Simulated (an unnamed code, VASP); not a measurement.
Two plane-wave programs on MoS2

```xyz
6
Lattice="3.1382 0.0000 0.0000 -1.5691 2.7178 0.0000 0.0000 0.0000 13.5047" Properties=species:S:1:pos:R:3 pbc="T T T"
Mo    0.0000    1.8119    3.3762
Mo    1.5691    0.9059   10.1285
S     0.0000    1.8119    8.4539
S     1.5691    0.9059    1.7015
S     0.0000    1.8119   11.8032
S     1.5691    0.9059    5.0509
```

Alike in both runs: task single point; functional PBEsol; k mesh 12 × 12 × 4; no spin polarisation.

```csv
,VASP,unnamed code
version,VASP 6.6.1,unnamed code
potentials or method,"VASP PAW PBE potentials, release 64 (Mo_sv, S)","scalar-relativistic, plane waves, PAW"
plane-wave cutoff (eV),520,420
occupations,"methfessel-paxton of order 1, width 0.164 eV","cold, width 0.2 eV"
valence electrons in the cell,52,52
```

```csv
,VASP,unnamed code,unnamed code less VASP
gap on the k mesh at the Fermi level (eV),1.14,1.13,-0.003
least direct gap on the mesh (eV),1.92,1.92,-0.005
pressure (GPa),-9.6,-9.6,-0.01
"traceless stress, the component that is largest in VASP (GPa)",-8.51,-8.51,+0.004
rms of the force components (eV/Å),0.887,0.889,+0.0019
```

VASP's potentials were made for PBE, not for PBEsol. Atom by atom the forces differ by 0.002 eV/Å (rms over components).

Time and hardware:

|  | VASP | unnamed code |
| --- | --- | --- |
| wall time | not given | 4.5 s |
| run on | 1 core | 2 threads |
| processor | Intel Xeon 8259CL | AMD EPYC 7R43 (Zen 3) |
| launch command | `mpirun -np 1 vasp_std > vasp.out` | `dft run input.yaml --threads 2 --pin off --max-ram 4096MiB --backend cpu --events-out ev --progress --plain --runs-dir out` |

Each run was timed once on a host shared with other jobs, which can slow it. A time includes anything else that the run computed. The unnamed code was a development build. These times show the scale of the cost.
